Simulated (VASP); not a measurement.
The system is Al5Ga3As8.

```xyz
64
Lattice="11.3375 0.0000 0.0000 0.0000 11.3375 0.0000 0.0000 0.0000 11.3375" Properties=species:S:1:pos:R:3 pbc="T T T"
Al    0.0296    0.0126    0.0122
Al    0.0014    5.6579   11.3189
Al    5.6788   11.3316   11.3167
Al    5.6991   11.3362    5.6853
Al    5.6219    5.6956    0.0182
Al    2.8621    2.8358    0.0136
Al    2.8519    8.4995    0.0350
Al    2.8581    8.5024    5.6904
Al    8.5298    2.8676    0.0125
Al    8.4986    8.4988   11.3174
Al    2.8179   11.3268    2.8461
Al    2.8163    0.0087    8.5001
Al    2.8152    5.6775    8.4996
Al    8.5084   11.3209    8.5131
Al    8.4348    5.6868    8.4710
Al   11.3241    2.8117    8.4799
Al    0.0097    8.5134    8.4778
Al    5.6621    2.8604    2.8385
Al    5.6429    2.8727    8.5062
Al    5.6930    8.4970    8.5015
Ga    0.0370   11.3142    5.6874
Ga   11.3349    5.6913    5.6786
Ga    5.6655    5.6425    5.6765
Ga    2.8339    2.8486    5.6710
Ga    8.4994    2.8372    5.6934
Ga    8.4878    8.5078    5.7077
Ga    2.8288    5.6962    2.8127
Ga    8.5309   11.3223    2.8307
Ga    8.4974    5.6810    2.8398
Ga   11.2949    2.8507    2.8202
Ga    0.0068    8.5047    2.8408
Ga    5.6432    8.5166    2.8244
As    1.3978    1.4175    1.4037
As    1.3919    1.4292    7.0941
As    1.4349    7.0791    1.4260
As    1.4142    7.0578    7.0971
As    7.0988    1.4097    1.3798
As    7.1144    1.4053    7.0920
As    7.1109    7.0736    1.4239
As    7.0783    7.0947    7.0956
As    4.2433    4.2187    1.4286
As    4.2333    4.2515    7.0716
As    4.2379    9.9287    1.4278
As    4.2141    9.9387    7.0836
As    9.9635    4.2303    1.4120
As    9.9295    4.2322    7.0884
As    9.9302    9.9237    1.4128
As    9.9637    9.9122    7.0894
As    4.2295    1.4147    4.2452
As    4.2357    1.3729    9.9355
As    4.2475    7.0685    4.2588
As    4.2404    7.0851    9.9123
As    9.9762    1.4026    4.2629
As    9.9152    1.4055    9.8947
As    9.9443    7.0811    4.2495
As    9.9534    7.0848    9.9363
As    1.4109    4.2661    4.1941
As    1.4334    4.2504    9.9478
As    1.4260    9.9666    4.2263
As    1.4433    9.9465    9.9370
As    7.0858    4.2578    4.2667
As    7.0807    4.2604    9.8719
As    7.1312    9.9227    4.2497
As    7.1357    9.9107    9.9002
```

```yaml
Program: VASP 6.6.1
Task: relaxation of volume and atoms at fixed shape
Functional: PBEsol
Potentials_or_basis: VASP PAW PBE potentials, release 64 (Al, Ga_d, As)
Cutoff: 600 eV
k_mesh: 1 × 1 × 1, shifted
Occupations: fermi-dirac, width 0.05 eV
Spin: no spin polarisation
```

At the start: pressure 0.3 GPa; volume 22.77 Å³/atom.

Question: Where does the relaxation end?

Answer: Over 11 steps the energy falls by 7.1 meV/atom and the volume is 22.85 Å³/atom (+0.3 %); space group P1 (No. 1, to 0.1 Å) before and after.

The path:
```csv
step,energy change (eV),largest force (eV/Å),pressure (GPa),volume (Å³)
1,0.0000,0.9524,0.34,1457.30
2,-0.4033,0.1990,-0.24,1467.67
3,-0.4139,0.1613,-0.33,1469.64
4,-0.4384,0.0888,0.13,1459.87
5,-0.4385,0.0853,0.17,1459.18
6,-0.4480,0.0582,0.05,1461.64
7,-0.4497,0.0733,-0.03,1463.22
8,-0.4533,0.0424,-0.02,1463.06
9,-0.4547,0.0370,-0.02,1462.91
10,-0.4547,0.0420,-0.01,1462.87
11,-0.4564,0.0222,0.02,1462.28
```

Final structure:
```xyz
64
Lattice="11.3504 0.0000 0.0000 0.0000 11.3504 0.0000 0.0000 0.0000 11.3504" Properties=species:S:1:pos:R:3 pbc="T T T"
Al    0.0024    0.0037    0.0024
Al    0.0059    5.6722    0.0024
Al    5.6916   11.3446    0.0012
Al    5.6825    0.0046    5.6743
Al    5.6720    5.6795    0.0061
Al    2.8434    2.8352    0.0060
Al    2.8466    8.5187    0.0091
Al    2.8419    8.5079    5.6759
Al    8.5107    2.8445   11.3484
Al    8.5203    8.5044    0.0053
Al    2.8408    0.0060    2.8397
Al    2.8382    0.0061    8.5082
Al    2.8349    5.6727    8.5107
Al    8.5203   11.3503    8.5079
Al    8.5052    5.6800    8.5041
Al   11.3479    2.8403    8.5084
Al    0.0076    8.5093    8.5130
Al    5.6830    2.8350    2.8409
Al    5.6720    2.8390    8.5086
Al    5.6715    8.5166    8.5110
Ga    0.0101   11.3455    5.6709
Ga   11.3476    5.6741    5.6702
Ga    5.6781    5.6671    5.6678
Ga    2.8329    2.8447    5.6639
Ga    8.5214    2.8359    5.6764
Ga    8.5173    8.5147    5.6707
Ga    2.8396    5.6808    2.8366
Ga    8.5255   11.3488    2.8363
Ga    8.5141    5.6792    2.8469
Ga   11.3411    2.8423    2.8410
Ga    0.0008    8.5144    2.8443
Ga    5.6867    8.5132    2.8440
As    1.4171    1.4236    1.4242
As    1.4198    1.4262    7.0875
As    1.4194    7.0989    1.4209
As    1.4194    7.0893    7.0900
As    7.1042    1.4179    1.4198
As    7.0989    1.4214    7.0951
As    7.0964    7.0930    1.4252
As    7.0871    7.0993    7.0848
As    4.2613    4.2560    1.4250
As    4.2516    4.2558    7.0879
As    4.2692    9.9358    1.4264
As    4.2578    9.9372    7.0899
As    9.9272    4.2628    1.4208
As    9.9299    4.2609    7.0910
As    9.9371    9.9290    1.4199
As    9.9403    9.9295    7.0911
As    4.2600    1.4227    4.2596
As    4.2636    1.4137    9.9355
As    4.2640    7.0922    4.2539
As    4.2544    7.0951    9.9317
As    9.9361    1.4150    4.2601
As    9.9317    1.4219    9.9321
As    9.9340    7.0955    4.2568
As    9.9354    7.0881    9.9289
As    1.4158    4.2630    4.2495
As    1.4244    4.2504    9.9327
As    1.4266    9.9279    4.2548
As    1.4248    9.9346    9.9335
As    7.1045    4.2522    4.2592
As    7.0874    4.2632    9.9279
As    7.1039    9.9371    4.2540
As    7.1049    9.9240    9.9290
```

Caveat: the PAW data sets were made with another functional, which shifts forces and pressure a little.

The PBEsol cell relaxation behind this (64 atoms in its input) took 21 min of wall time on one NVIDIA H100 GPU, with one MPI rank of AMD EPYC 7R13 (Zen 3). Launch command: `mpirun -np 1 vasp_std > vasp.out`. The host and GPU were shared with other jobs.
